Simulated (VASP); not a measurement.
# Si16O (a cell with a defect) in VASP: further runs

Si16O (a cell with a defect) is run at these levels: PBE; tasks: single point.

Program: VASP 6.6.1. These are calculated values, not measurements. Logs are shortened: lines on timing, memory, paths and dates and some standing lists are left out, and cuts for length are marked.

### 1 The cell of the first run

The cell holds a defect, 17 atoms: a = 7.679 Å, b = 7.679 Å, c = 7.679 Å, α = 60.00°, β = 60.00°, γ = 60.00°.

### 2 Single point, PBE, collinear spin, zero start

File INCAR:

```
PREC     = Accurate       # precision mode
ENCUT    = 520            # plane-wave cutoff, eV
EDIFF    = 1E-6           # SCF threshold, eV
ISMEAR   = -1             # smearing method
SIGMA    = 0.02           # smearing width, eV
LREAL    = Auto         
LASPH    = T              # aspherical terms in the spheres
NELM     = 150            # most SCF steps
ALGO     = Normal         # electronic algorithm
ISIF     = 2              # what is computed and relaxed
LWAVE    = F              # write WAVECAR
LCHARG   = F              # write CHGCAR
ISPIN    = 2              # spin polarisation
MAGMOM   = 0 0 0 0 0 0 0 0 0 0 0 0 0 0 0 0 0 # initial moments
LORBIT   = 11             # projections on sites
GGA      = PE             # functional
NBANDS   = 53             # bands
```

File KPOINTS:

```
Automatic mesh
0
Gamma
  2 2 2
```

File POSCAR:

```
Si16O
1.0
    0.0000000000      5.4300000000      5.4300000000
    5.4300000000      0.0000000000      5.4300000000
    5.4300000000      5.4300000000      0.0000000000
Si O
16 1
Direct
    0.0121546961     -0.0082872928     -0.0011418048
    0.1735819521      0.0743370166      0.1261970534
   -0.0310128913      0.0241252302      0.4763167587
    0.0817863720      0.1421362799      0.6027808471
   -0.0136924494      0.5000644567     -0.0239686924
    0.1018324125      0.6183149171      0.1225322284
   -0.0400828729      0.5237292818      0.5162523020
    0.1476795580      0.6346408840      0.5917495396
    0.5536187845     -0.0050184162     -0.0503222836
    0.6347790055      0.1299355433      0.0992357274
    0.4322651934     -0.0141804788      0.4952670350
    0.6070441989      0.0936924494      0.6019060773
    0.5104419890      0.5180847145     -0.0102209945
    0.5950000000      0.6347237569      0.1317955801
    0.5500092081      0.4477071823      0.4969521179
    0.5871823204      0.6159668508      0.6481215470
    0.2966850829      0.7880847145      0.3040699816
```

Potentials or basis: VASP PAW PBE potentials, release 64 (Si, O).

Launch:

```console
$ cat potpaw_PBE.64/Si/POTCAR potpaw_PBE.64/O/POTCAR > POTCAR
$ mpirun -np 1 vasp_std > vasp.out
```

OUTCAR:

```text
PREC = Accurate
   ENCUT = 520
   EDIFF = 1E-6
   ISMEAR = -1
   LREAL = Auto
   LASPH = T
   NELM = 150
   ISIF = 2
   ISPIN = 2
   LORBIT = 11
   GGA = PE

 ion  position               nearest neighbor table
   1  0.012  0.992  0.999-   2 2.35   6 2.36  10 2.37   4 2.52
   2  0.174  0.074  0.126-  17 1.95   3 2.28   1 2.35   9 2.41   5 2.70
   3  0.969  0.024  0.476-   4 2.24   2 2.28  12 2.30  17 2.42   8 2.46
   4  0.082  0.142  0.603-  11 2.21   3 2.24   7 2.42   1 2.52
   5  0.986  0.500  0.976-   6 2.39   8 2.43  14 2.46   2 2.70
   6  0.102  0.618  0.123-   1 2.36   5 2.39   7 2.48  13 2.58
   7  0.960  0.524  0.516-  16 2.35   8 2.39   4 2.42   6 2.48
   8  0.148  0.635  0.592-  17 1.95   7 2.39   5 2.43   3 2.46  15 2.55
   9  0.554  0.995  0.950-  12 2.25  10 2.31  14 2.33   2 2.41
  10  0.635  0.130  0.099-   9 2.31   1 2.37  13 2.44  11 2.55
  11  0.432  0.986  0.495-   4 2.21  16 2.35  12 2.46  10 2.55
  12  0.607  0.094  0.602-   9 2.25  15 2.28   3 2.30  11 2.46
  13  0.510  0.518  0.990-  14 2.16  16 2.17  10 2.44   6 2.58
  14  0.595  0.635  0.132-  17 2.05  13 2.16   9 2.33  15 2.35   5 2.46
  15  0.550  0.448  0.497-  12 2.28  16 2.30  14 2.35   8 2.55
  16  0.587  0.616  0.648-  13 2.17  15 2.30   7 2.35  11 2.35
  17  0.297  0.788  0.304-   8 1.95   2 1.95  14 2.05   3 2.42

  LATTYP: Found a face centered cubic cell.
 ALAT       =    10.8600000000

  Lattice vectors:

 A1 = (   0.0000000000,   5.4300000000,   5.4300000000)
 A2 = (   5.4300000000,   0.0000000000,   5.4300000000)
 A3 = (   5.4300000000,   5.4300000000,   0.0000000000)

Analysis of symmetry for initial positions (statically):
=====================================================================
 Subroutine PRICEL returns:
 Original cell was already a primitive cell.

 Routine SETGRP: Setting up the symmetry group for a
 face centered cubic supercell.

 Subroutine GETGRP returns: Found  1 space group operations
 (whereof  1 operations were pure point group operations)
 out of a pool of 48 trial point group operations.

The static configuration has the point symmetry C_1 .

Analysis of symmetry for dynamics (positions and initial velocities):
=====================================================================
 Subroutine PRICEL returns:
 Original cell was already a primitive cell.

 Routine SETGRP: Setting up the symmetry group for a
 face centered cubic supercell.

 Subroutine GETGRP returns: Found  1 space group operations
 (whereof  1 operations were pure point group operations)
 out of a pool of 48 trial point group operations.

The dynamic configuration has the point symmetry C_1 .

Analysis of structural, dynamic, and magnetic symmetry:
=====================================================================
 Subroutine PRICEL returns:
 Original cell was already a primitive cell.

 Routine SETGRP: Setting up the symmetry group for a
 face centered cubic supercell.

 Subroutine GETGRP returns: Found  1 space group operations
 (whereof  1 operations were pure point group operations)
 out of a pool of 48 trial point group operations.

The overall configuration has the point symmetry C_1 .

 Subroutine INISYM returns: Found  1 space group operations
 (whereof  1 operations are pure point group operations),
 and found     1 'primitive' translations

----------------------------------------------------------------------------------------

                                     Primitive cell

  volume of cell :     320.2060

  direct lattice vectors                    reciprocal lattice vectors
     0.000000000  5.430000000  5.430000000    -0.092081031  0.092081031  0.092081031
     5.430000000  0.000000000  5.430000000     0.092081031 -0.092081031  0.092081031
     5.430000000  5.430000000  0.000000000     0.092081031  0.092081031 -0.092081031

  length of vectors
     7.679179644  7.679179644  7.679179644     0.159489025  0.159489025  0.159489025
[... 75 lines left out ...]
  0.500000  0.000000  0.500000      1.000000
   k-points           NKPTS =      8   k-points in BZ     NKDIM =      8   number of bands    NBANDS=     53
   number of dos      NEDOS =    301   number of ions     NIONS =     17
   total plane-waves  NPLWV = 216000
   dimension x,y,z NGX =    60 NGY =   60 NGZ =   60
   dimension x,y,z NGXF=   120 NGYF=  120 NGZF=  120
   ions per type =              16   1
   NGX,Y,Z   is equivalent  to a cutoff of  12.99, 12.99, 12.99 a.u.
   NGXF,Y,Z  is equivalent  to a cutoff of  25.98, 25.98, 25.98 a.u.
 SYSTEM =  unknown system
   PREC   = accura    normal or accurate (medium, high low for compatibility)
   ISTART =      0    job   : 0-new  1-cont  2-samecut
   ICHARG =      2    charge: 1-file 2-atom 10-const
   ISPIN  =      2    spin polarized calculation?
   LNONCOLLINEAR =      F non collinear calculations
   LSORBIT =      F    spin-orbit coupling
   LASPH  =      T    aspherical Exc in radial PAW
   ENCUT  =  520.0 eV  38.22 Ry    6.18 a.u.  14.28 14.28 14.28*2*pi/ulx,y,z
   NELM   =    150;   NELMIN=  2; NELMDL= -5     # of ELM steps
   EDIFF  = 0.1E-05   stopping-criterion for ELM
   LREAL  =      T    real-space projection
   EDIFFG = 0.1E-04   stopping-criterion for IOM
   NSW    =      0    number of steps for IOM
   IBRION =     -1    ionic relax: 0-MD 1-quasi-New 2-CG
   NFREE  =      0    steps in history (QN), initial steepest desc. (CG)
   ISIF   =      2    stress and relaxation
   ISYM   =      2    0-nonsym 1-usesym 2-fastsym
   POTIM  = 0.5000    time-step for ionic-motion
   TEBEG  =    0.0;   TEEND  =   0.0 temperature during run
   PSTRESS=    0.0 pullay stress
   NELECT =      70.0000    total number of electrons
   NUPDOWN=      -1.0000    fix difference up-down
   EMIN   =  10.00;   EMAX   =-10.00  energy-range for DOS
   EFERMI =   0.00;   METHOD = LEGACY
   ISMEAR =    -1;   SIGMA  =   0.02  broadening in eV -4-tet -1-fermi 0-gaus
   EFERMI_NEDOS =   21; number of points for ismear=-14 and -15
   IALGO  =     38    algorithm
   IMIX   =      4    mixing-type and parameters
     AMIX     =   0.40;   BMIX     =  1.00
     AMIX_MAG =   1.60;   BMIX_MAG =  1.00
  volume/ion in A,a.u.               =      18.84       127.11
  Fermi-wavevector in a.u.,A,eV,Ry     =   0.986199  1.863645 13.232857  0.972588
  Thomas-Fermi vector in A             =   2.117562
   LORBIT       =     11    0 simple, 1 ext, 2 COOP (PROOUT), +10 PAW based schemes
   GGA     = PE    functional components
   LHFCALC =     F    Hartree Fock is set to
   AEXX    =    0.0000 exact exchange contribution
   IVDW    =     0    specifies the selected vdW correction
   LEPSILON=     F    determine dielectric tensor
   LRPA    =     F    only Hartree local field effects (RPA)
 spin polarized calculation
  energy-cutoff  :      520.00
  volume of cell :      320.21
 maximum number of plane-waves:      8646
 NGX is ok and might be reduce to    60

 number of electron      70.0000003 magnetization       0.0000012

 number of electron      70.0000003 magnetization      -0.0000001

 Free energy of the ion-electron system (eV)
  ---------------------------------------------------
  ext. energy  EPLUGINS =         0.00000000
  ---------------------------------------------------
  free energy    TOTEN  =       -88.69474975 eV

  energy without entropy =      -88.68900636  energy(sigma->0) =      -88.69187806

 E-fermi :   6.1938     XC(G=0):  -9.5873

 val. band max:        6.1730143088   @ k =   0.5000   0.5000   0.5000
 cond. band min:       6.2146238322   @ k =   0.0000   0.0000   0.0000
 fundamental gap:      0.0416095234
 Fermi energy:         6.1938198692

 spin component 1

 k-point     1 :       0.0000    0.0000    0.0000
  band No.  band energies     occupation
      1     -13.7068      1.00000
      2      -5.7933      1.00000
      3      -4.4102      1.00000
      4      -4.1084      1.00000
      5      -3.6157      1.00000
      6      -3.2726      1.00000
[... 389 lines left out ...]
     46      10.1239      0.00000
     47      10.2378      0.00000
 Fermi energy:         6.1938198692

 spin component 2

 k-point     1 :       0.0000    0.0000    0.0000
  band No.  band energies     occupation
      1     -13.7068      1.00000
      2      -5.7933      1.00000
      3      -4.4102      1.00000
      4      -4.1084      1.00000
      5      -3.6157      1.00000
      6      -3.2726      1.00000
[... 389 lines left out ...]
     46      10.1239      0.00000
     47      10.2378      0.00000
 [bands above 47 left out]

------------------------ aborting loop because EDIFF is reached ----------------------------------------

  FORCE on cell =-STRESS in cart. coord.  units (eV):
  Direction    XX          YY          ZZ          XY          YZ          ZX
  --------------------------------------------------------------------------------------
  -------------------------------------------------------------------------------------
  Total        7.3181340      5.8351926      3.1090507      3.3241784      1.3167223      1.0646202
  in kB       36.6168900     29.1968700     15.5563931     16.6328019      6.5883293      5.3269156
  external PRESSURE =      27.1233843 kB  Pullay stress =       0.0000000 kB

 VOLUME and BASIS-vectors are now :
 -----------------------------------------------------------------------------
  energy-cutoff  :      520.00
  volume of cell :      320.21
      direct lattice vectors                 reciprocal lattice vectors
     0.000000000  5.430000000  5.430000000    -0.092081031  0.092081031  0.092081031
     5.430000000  0.000000000  5.430000000     0.092081031 -0.092081031  0.092081031
     5.430000000  5.430000000  0.000000000     0.092081031  0.092081031 -0.092081031

 POSITION                                       TOTAL-FORCE (eV/Angst)
 -----------------------------------------------------------------------------------
     10.80880      5.48980      5.45100        -0.504231     -0.824359     -0.039425
      1.08890      1.62780      1.34620        -0.662675     -0.568849      0.262997
      2.71740      7.84800      5.39260         0.386328     -0.132850     -1.367909
      4.04490      3.71720      1.21590         2.545338      0.468574     -0.273754
      8.01520     10.65550      8.07100         0.122520      1.022437      0.396487
      4.02280      1.21830      3.91040        -0.041419      0.660711      0.270755
[... 9 lines left out ...]
      6.86400      6.70770      6.53310        -1.130689     -1.024922      1.396695
      5.93040      3.26210      5.89030        -0.278029      0.093227      0.295615
 -----------------------------------------------------------------------------------
    total drift:                               -0.002928     -0.001569      0.005276

  FREE ENERGIE OF THE ION-ELECTRON SYSTEM (eV)
  ---------------------------------------------------
  free  energy   TOTEN  =       -88.6947497480 eV

  energy  without entropy=      -88.6890063629  energy(sigma->0) =      -88.69187806

 total charge

# of ion       s       p       d       tot
------------------------------------------
    1        0.752   0.912   0.000   1.664
    2        0.743   0.874   0.000   1.617
    3        0.778   0.932   0.000   1.709
    4        0.749   0.960   0.000   1.709
    5        0.806   0.815   0.000   1.621
    6        0.752   0.882   0.000   1.635
[... 9 lines left out ...]
   16        0.748   0.984   0.000   1.732
   17        1.600   3.383   0.000   4.983
--------------------------------------------------
tot         13.715  18.046   0.000  31.760

 magnetization (x)

# of ion       s       p       d       tot
------------------------------------------
    1       -0.000  -0.000   0.000  -0.000
    2        0.000   0.000   0.000   0.000
    3       -0.000   0.000   0.000  -0.000
    4        0.000   0.000   0.000   0.000
    5       -0.000  -0.000   0.000  -0.000
    6       -0.000   0.000   0.000  -0.000
[... 9 lines left out ...]
   16       -0.000   0.000   0.000  -0.000
   17       -0.000   0.000   0.000   0.000
--------------------------------------------------
tot         -0.000  -0.000   0.000  -0.000
```

Wall time 5.3 min (1 thread of Intel Xeon 6975P-C (Granite Rapids), shared host); peak memory 0.71 GiB.

What came out:

```yaml
Free_energy: -88.6947 eV
Pressure: 2.7 GPa
Largest_force: 3.868 eV/Å
Band_gap_on_the_k_mesh: zero (filled and empty bands overlap)
Net_moment: 0.00 μB per cell
Valence_electrons_inside_the_program's_atomic_spheres: Si 1.66, 1.62, 1.71, 1.64, 1.59, 1.72, 1.67, 1.74, 1.68, 1.73 (each value once); O 4.98
```

Forces on the atoms (eV/Å):
```
Si  -0.504 -0.824 -0.039
Si  -0.663 -0.569  0.263
Si   0.386 -0.133 -1.368
Si   2.545  0.469 -0.274
Si   0.123  1.022  0.396
Si  -0.041  0.661  0.271
Si  -1.306  0.028  0.722
Si  -0.683 -0.539  0.289
Si   0.677 -0.425 -0.082
Si   0.856  0.586 -0.059
Si  -1.194  0.967  2.334
Si  -0.382 -0.631 -0.188
Si  -0.164 -0.497 -3.833
Si   1.471  1.203  0.875
Si   0.287 -0.387 -0.999
Si  -1.131 -1.025  1.397
O   -0.278  0.093  0.296
```

Stress tensor (GPa, compression positive):
```
3.66 1.66 0.53
1.66 2.92 0.66
0.53 0.66 1.56
```

Levels at points of the mesh, in eV from the Fermi level:
Spin up:
| k point | band 33 | band 34 | band 35 | band 36 | band 37 | band 38 |
| --- | --- | --- | --- | --- | --- | --- |
| (0.00, 0.00, 0.00) | -0.44 | -0.24 | 0.02 | 0.26 | 0.56 | 0.61 |
| (0.50, 0.00, 0.00) | -1.22 | -0.86 | -0.58 | 0.64 | 0.74 | 1.07 |
| (0.00, 0.50, 0.00) | -1.08 | -0.69 | -0.59 | 0.56 | 1.01 | 1.06 |
| (0.00, 0.00, 0.50) | -0.96 | -0.72 | -0.57 | 0.74 | 0.95 | 1.21 |
| (0.50, 0.50, 0.50) | -0.63 | -0.52 | -0.23 | -0.02 | 0.93 | 1.00 |
| (0.50, 0.50, 0.00) | -1.50 | -1.05 | -0.90 | 0.49 | 1.09 | 1.10 |
| (0.00, 0.50, 0.50) | -1.42 | -1.06 | -0.98 | 0.36 | 0.92 | 1.25 |
| (0.50, 0.00, 0.50) | -1.33 | -1.15 | -0.78 | 0.40 | 1.02 | 1.17 |
Spin down:
```csv
k point,band 32,band 33,band 34,band 35,band 36,band 37,band 38,band 39
"(0.00, 0.00, 0.00)",-0.61,-0.44,-0.24,0.02,0.26,0.56,0.61,0.73
"(0.50, 0.00, 0.00)",-1.36,-1.22,-0.86,-0.58,0.64,0.74,1.07,1.44
"(0.00, 0.50, 0.00)",-1.36,-1.08,-0.69,-0.59,0.56,1.01,1.06,1.25
"(0.00, 0.00, 0.50)",-1.35,-0.96,-0.72,-0.57,0.74,0.95,1.21,1.26
"(0.50, 0.50, 0.50)",-0.84,-0.63,-0.52,-0.23,-0.02,0.93,1.00,1.16
"(0.50, 0.50, 0.00)",-1.62,-1.50,-1.05,-0.90,0.49,1.09,1.10,1.84
"(0.00, 0.50, 0.50)",-1.49,-1.42,-1.06,-0.98,0.36,0.92,1.25,1.82
"(0.50, 0.00, 0.50)",-1.62,-1.33,-1.15,-0.78,0.40,1.02,1.17,1.96
```

Caveat: the k points lie up to 0.50 Å⁻¹ apart.

(Part 1 of 2 ends here.)

The gap in the log of VASP goes by the Fermi energy; the results here count the filled bands.